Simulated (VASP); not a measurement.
# SiO2 (I-42d) in VASP: notebook

Runs on SiO2. Level: PBE. Tasks: single point.

Everything below comes from runs of VASP 6.6.1. Logs are shortened: lines on timing, memory, paths and dates and some standing lists are left out, and cuts for length are marked.

### Step 1. The cell of the first run

Symmetry: I-42d, No. 122, tetragonal system. The conventional cell has a = 5.307 Å, b = 5.307 Å, c = 6.621 Å, α = 90.00°, β = 90.00°, γ = 90.00°. Within 2.2 Å of Si (site symmetry -4) lie 4 O at 1.64 Å. Within 2.2 Å of O (site symmetry 2) lie 2 Si at 1.64 Å.

### Step 2. Single point, PBE

Input file INCAR:

```
PREC = Accurate ; ENCUT = 520
EDIFF = 1E-6 ; ISMEAR = 0
SIGMA = 0.05 ; LREAL = False
LASPH = True ; NELM = 100
ALGO = Normal ; ISIF = 2
LWAVE = False ; LCHARG = True
GGA = PE ; LELF = True
LVHAR = True ; NBANDS = 25
```

Input file KPOINTS:

```
regular mesh
0
Gamma
  8 8 8
```

Input file POSCAR:

```
SiO2
1.0
   -2.6532815181      2.6532815181      3.3105532712
    2.6532815181     -2.6532815181      3.3105532712
    2.6532815181      2.6532815181     -3.3105532712
Si O
2 4
Direct
    0.0000000000      0.0000000000      0.0000000000
    0.7500000000      0.2500000000      0.5000000000
    0.9670112748      0.6250000000      0.8420112748
    0.3750000000      0.2170112748      0.3420112748
    0.7829887252      0.1250000000      0.1579887252
    0.8750000000      0.0329887252      0.6579887252
```

Potentials or basis: VASP PAW PBE potentials, release 64 (Si, O).

Run with:

```bash
$ cat potpaw_PBE.64/Si/POTCAR potpaw_PBE.64/O/POTCAR > POTCAR
$ mpirun -np 1 vasp_std > vasp.out
```

OUTCAR:

```text
PREC = Accurate
   ENCUT = 520
   EDIFF = 1E-6
   ISMEAR = 0
   LREAL = False
   LASPH = True
   NELM = 100
   ISIF = 2
   GGA = PE

 ion  position               nearest neighbor table
   1  0.000  0.000  0.000-   6 1.64   4 1.64   5 1.64   3 1.64   2 3.13   2 3.13   2 3.13   2 3.13

   2  0.750  0.250  0.500-   5 1.64   4 1.64   3 1.64   6 1.64   1 3.13   1 3.13   1 3.13   1 3.13

   3  0.967  0.625  0.842-   1 1.64   2 1.64
   4  0.375  0.217  0.342-   1 1.64   2 1.64
   5  0.783  0.125  0.158-   2 1.64   1 1.64
   6  0.875  0.033  0.658-   1 1.64   2 1.64

  LATTYP: Found a body centered tetragonal cell.
 ALAT       =     5.3065630362
 C/A-ratio  =     1.2477203224

  Lattice vectors:

 A1 = (  -2.6532815181,   2.6532815181,   3.3105532712)
 A2 = (   2.6532815181,  -2.6532815181,   3.3105532712)
 A3 = (   2.6532815181,   2.6532815181,  -3.3105532712)

Analysis of symmetry for initial positions (statically):
=====================================================================
 Subroutine PRICEL returns:
 Original cell was already a primitive cell.

 Routine SETGRP: Setting up the symmetry group for a
 body centered tetragonal supercell.

 Subroutine GETGRP returns: Found  8 space group operations
 (whereof  4 operations were pure point group operations)
 out of a pool of 16 trial point group operations.

The static configuration has the point symmetry S_4 .
 The point group associated with its full space group is D_2d.

Analysis of symmetry for dynamics (positions and initial velocities):
=====================================================================
 Subroutine PRICEL returns:
 Original cell was already a primitive cell.

 Routine SETGRP: Setting up the symmetry group for a
 body centered tetragonal supercell.

 Subroutine GETGRP returns: Found  8 space group operations
 (whereof  4 operations were pure point group operations)
 out of a pool of 16 trial point group operations.

The dynamic configuration has the point symmetry S_4 .
 The point group associated with its full space group is D_2d.

 Subroutine INISYM returns: Found  8 space group operations
 (whereof  4 operations are pure point group operations),
 and found     1 'primitive' translations

----------------------------------------------------------------------------------------

                                     Primitive cell

  volume of cell :      93.2239

  direct lattice vectors                    reciprocal lattice vectors
    -2.653281518  2.653281518  3.310553271     0.000000000  0.188445891  0.151032157
     2.653281518 -2.653281518  3.310553271     0.188445891  0.000000000  0.151032157
     2.653281518  2.653281518 -3.310553271     0.188445891  0.188445891  0.000000000

  length of vectors
     5.003955295  5.003955295  5.003955295     0.241500655  0.241500655  0.266502735

  position of ions in fractional coordinates (direct lattice)
     0.000000000  0.000000000  0.000000000
     0.750000000  0.250000000  0.500000000
     0.967011275  0.625000000  0.842011275
     0.375000000  0.217011275  0.342011275
     0.782988725  0.125000000  0.157988725
     0.875000000  0.032988725  0.657988725

  ion indices of the primitive-cell ions
   primitive index   ion index
                 1           1
                 2           2
                 3           3
                 4           4
                 5           5
                 6           6

----------------------------------------------------------------------------------------

 KPOINTS: regular mesh

Automatic generation of k-mesh.
 Grid dimensions read from file:
 generate k-points for:    8    8    8

 Generating k-lattice:

  Cartesian coordinates                     Fractional coordinates (reciprocal lattice)
     0.000000000  0.023555736  0.018879020     0.125000000  0.000000000  0.000000000
     0.023555736  0.000000000  0.018879020     0.000000000  0.125000000  0.000000000
     0.023555736  0.023555736  0.000000000     0.000000000  0.000000000  0.125000000

  Length of vectors
     0.030187582  0.030187582  0.033312842

  Shift w.r.t. Gamma in fractional coordinates (k-lattice)
     0.000000000  0.000000000  0.000000000

 Subroutine IBZKPT returns following result:
 ===========================================

 Found     59 irreducible k-points:

 Following reciprocal coordinates:
            Coordinates               Weight
  0.000000  0.000000  0.000000      1.000000
  0.125000  0.000000 -0.000000      8.000000
  0.250000  0.000000 -0.000000      8.000000
  0.375000  0.000000 -0.000000      8.000000
  0.500000  0.000000 -0.000000      4.000000
  0.125000  0.125000 -0.000000      8.000000
[... 16 lines left out ...]
  0.250000  0.125000  0.125000     16.000000
  0.375000  0.125000  0.125000      8.000000
 [... further k-points ...]
   k-points           NKPTS =     59   k-points in BZ     NKDIM =     59   number of bands    NBANDS=     25
   number of dos      NEDOS =    301   number of ions     NIONS =      6
   total plane-waves  NPLWV =  64000
   dimension x,y,z NGX =    40 NGY =   40 NGZ =   40
   dimension x,y,z NGXF=    80 NGYF=   80 NGZF=   80
   ions per type =               2   4
   NGX,Y,Z   is equivalent  to a cutoff of  13.29, 13.29, 13.29 a.u.
   NGXF,Y,Z  is equivalent  to a cutoff of  26.58, 26.58, 26.58 a.u.
 SYSTEM =  unknown system
   PREC   = accura    normal or accurate (medium, high low for compatibility)
   ISTART =      0    job   : 0-new  1-cont  2-samecut
   ICHARG =      2    charge: 1-file 2-atom 10-const
   ISPIN  =      1    spin polarized calculation?
   LNONCOLLINEAR =      F non collinear calculations
   LSORBIT =      F    spin-orbit coupling
   LASPH  =      T    aspherical Exc in radial PAW
   ENCUT  =  520.0 eV  38.22 Ry    6.18 a.u.   9.30  9.30  9.30*2*pi/ulx,y,z
   NELM   =    100;   NELMIN=  2; NELMDL= -5     # of ELM steps
   EDIFF  = 0.1E-05   stopping-criterion for ELM
   LREAL  =      F    real-space projection
   EDIFFG = 0.1E-04   stopping-criterion for IOM
   NSW    =      0    number of steps for IOM
   IBRION =     -1    ionic relax: 0-MD 1-quasi-New 2-CG
   NFREE  =      0    steps in history (QN), initial steepest desc. (CG)
   ISIF   =      2    stress and relaxation
   ISYM   =      2    0-nonsym 1-usesym 2-fastsym
   POTIM  = 0.5000    time-step for ionic-motion
   TEBEG  =    0.0;   TEEND  =   0.0 temperature during run
   PSTRESS=    0.0 pullay stress
   NELECT =      32.0000    total number of electrons
   NUPDOWN=      -1.0000    fix difference up-down
   EMIN   =  10.00;   EMAX   =-10.00  energy-range for DOS
   EFERMI =   0.00;   METHOD = LEGACY
   ISMEAR =     0;   SIGMA  =   0.05  broadening in eV -4-tet -1-fermi 0-gaus
   EFERMI_NEDOS =   21; number of points for ismear=-14 and -15
   IALGO  =     38    algorithm
   IMIX   =      4    mixing-type and parameters
     AMIX     =   0.40;   BMIX     =  1.00
     AMIX_MAG =   1.60;   BMIX_MAG =  1.00
  volume/ion in A,a.u.               =      15.54       104.85
  Fermi-wavevector in a.u.,A,eV,Ry     =   1.146258  2.166114 17.876798  1.313908
  Thomas-Fermi vector in A             =   2.282943
   LORBIT       =      0    0 simple, 1 ext, 2 COOP (PROOUT), +10 PAW based schemes
   GGA     = PE    functional components
   LHFCALC =     F    Hartree Fock is set to
   AEXX    =    0.0000 exact exchange contribution
   IVDW    =     0    specifies the selected vdW correction
   LEPSILON=     F    determine dielectric tensor
   LRPA    =     F    only Hartree local field effects (RPA)
 non-spin polarized calculation
 Gauss-broadening in eV      SIGMA  =   0.05
  energy-cutoff  :      520.00
  volume of cell :       93.22
 maximum number of plane-waves:      2526
 NGX is ok and might be reduce to    40

 number of electron      31.9999997 magnetization

 Free energy of the ion-electron system (eV)
  ---------------------------------------------------
  ext. energy  EPLUGINS =         0.00000000
  ---------------------------------------------------
  free energy    TOTEN  =       -47.25113018 eV

  energy without entropy =      -47.25113018  energy(sigma->0) =      -47.25113018

 E-fermi :  -0.3448     XC(G=0):  -8.0336

 val. band max:       -0.6114103293   @ k =   0.0000   0.0000   0.0000
 cond. band min:       4.9173389378   @ k =   0.0000   0.0000   0.0000
 fundamental gap:      5.5287492671
 Fermi energy:        -0.3447506580

 k-point     1 :       0.0000    0.0000    0.0000
  band No.  band energies     occupation
      1     -19.6381      2.00000
      2     -17.7497      2.00000
      3     -17.7497      2.00000
      4     -17.3466      2.00000
      5      -9.7309      2.00000
      6      -6.1668      2.00000
[... 17 lines left out ...]
     24      12.2843      0.00000
     25      12.6478      0.00000

 k-point     2 :       0.1250    0.0000   -0.0000
  band No.  band energies     occupation
      1     -19.5925      2.00000
      2     -17.7950      2.00000
      3     -17.7535      2.00000
      4     -17.3824      2.00000
      5      -9.6103      2.00000
      6      -6.1842      2.00000
[... 17 lines left out ...]
     24      12.0736      0.00000
     25      12.1821      0.00000

 k-point     3 :       0.2500    0.0000   -0.0000
  band No.  band energies     occupation
      1     -19.4664      2.00000
      2     -17.9432      2.00000
      3     -17.7629      2.00000
      4     -17.4439      2.00000
      5      -9.2968      2.00000
      6      -6.2725      2.00000
[... 552 lines left out ...]
 k-point    23 :       0.2500    0.1250    0.1250
  band No.  band energies     occupation
      1     -19.1984      2.00000
      2     -18.3424      2.00000
      3     -17.6978      2.00000
      4     -17.4990      2.00000
      5      -8.6839      2.00000
      6      -6.8893      2.00000
[... 17 lines left out ...]
     24      11.5092      0.00000
     25      12.2514      0.00000

 k-point    24 :       0.3750    0.1250    0.1250
  band No.  band energies     occupation
      1     -19.1031      2.00000
      2     -18.4541      2.00000
      3     -17.6932      2.00000
      4     -17.5148      2.00000
      5      -8.4928      2.00000
      6      -7.0373      2.00000
[... 17 lines left out ...]
     24      11.4468      0.00000
     25      12.8878      0.00000

 [... further k-points ...]

------------------------ aborting loop because EDIFF is reached ----------------------------------------

  FORCE on cell =-STRESS in cart. coord.  units (eV):
  Direction    XX          YY          ZZ          XY          YZ          ZX
  --------------------------------------------------------------------------------------
  -------------------------------------------------------------------------------------
  Total       -2.5929824     -2.5929824      1.6483264      0.0000000      0.0000000      0.0000000
  in kB      -44.5638719    -44.5638719     28.3286942      0.0000000      0.0000000      0.0000000
  external PRESSURE =     -20.2663499 kB  Pullay stress =       0.0000000 kB

 VOLUME and BASIS-vectors are now :
 -----------------------------------------------------------------------------
  energy-cutoff  :      520.00
  volume of cell :       93.22
      direct lattice vectors                 reciprocal lattice vectors
    -2.653281518  2.653281518  3.310553271     0.000000000  0.188445891  0.151032157
     2.653281518 -2.653281518  3.310553271     0.188445891  0.000000000  0.151032157
     2.653281518  2.653281518 -3.310553271     0.188445891  0.188445891  0.000000000

 POSITION                                       TOTAL-FORCE (eV/Angst)
 -----------------------------------------------------------------------------------
      0.00000      0.00000      0.00000        -0.000000      0.000000      0.000000
      0.00000      2.65328      1.65528        -0.000000      0.000000     -0.000000
      1.32664      3.14155      2.48291        -0.000000     -0.221883      0.000000
      0.48826      1.32664      0.82764        -0.221883      0.000000      0.000000
     -1.32664      2.16502      2.48291        -0.000000      0.221883     -0.000000
     -0.48826      3.97992      0.82764         0.221883      0.000000     -0.000000
 -----------------------------------------------------------------------------------
    total drift:                                0.000002      0.000002      0.000001

  FREE ENERGIE OF THE ION-ELECTRON SYSTEM (eV)
  ---------------------------------------------------
  free  energy   TOTEN  =       -47.2511301843 eV

  energy  without entropy=      -47.2511301843  energy(sigma->0) =      -47.25113018
```

Run time: 2.1 min. Hardware: 1 thread of Intel Xeon Platinum 8488C (Sapphire Rapids), shared host; peak memory 0.28 GiB.

What came out:

```yaml
Free_energy: -47.2511 eV
Pressure: -2.0 GPa
Largest_force: 0.222 eV/Å
Band_gap_on_the_k_mesh: 5.53 eV
```

Forces in eV/Å, atoms in the order of the input:
```
Si   0.000  0.000  0.000
Si   0.000  0.000  0.000
O    0.000 -0.222  0.000
O   -0.222  0.000  0.000
O    0.000  0.222  0.000
O    0.222  0.000  0.000
```

Levels at points of the mesh, in eV from the valence-band top:
```
           k point  band 14  band 15  band 16  band 17  band 18  band 19
(0.00, 0.00, 0.00)    -0.50     0.00     0.00     5.53     8.15    10.18
(0.50, 0.00, 0.00)    -0.82    -0.38    -0.13     7.59     8.85     9.40
(0.50, 0.50, 0.00)    -0.93    -0.22    -0.22     8.58     8.58     9.96
(0.50, 0.50, 0.50)    -1.36    -0.55    -0.55     8.68     8.68    10.17
```

Caveat: the stress differs along the axes, from -4 to 3 GPa. A k mesh can miss the band edges.

(Part 1 of 2 ends here.)
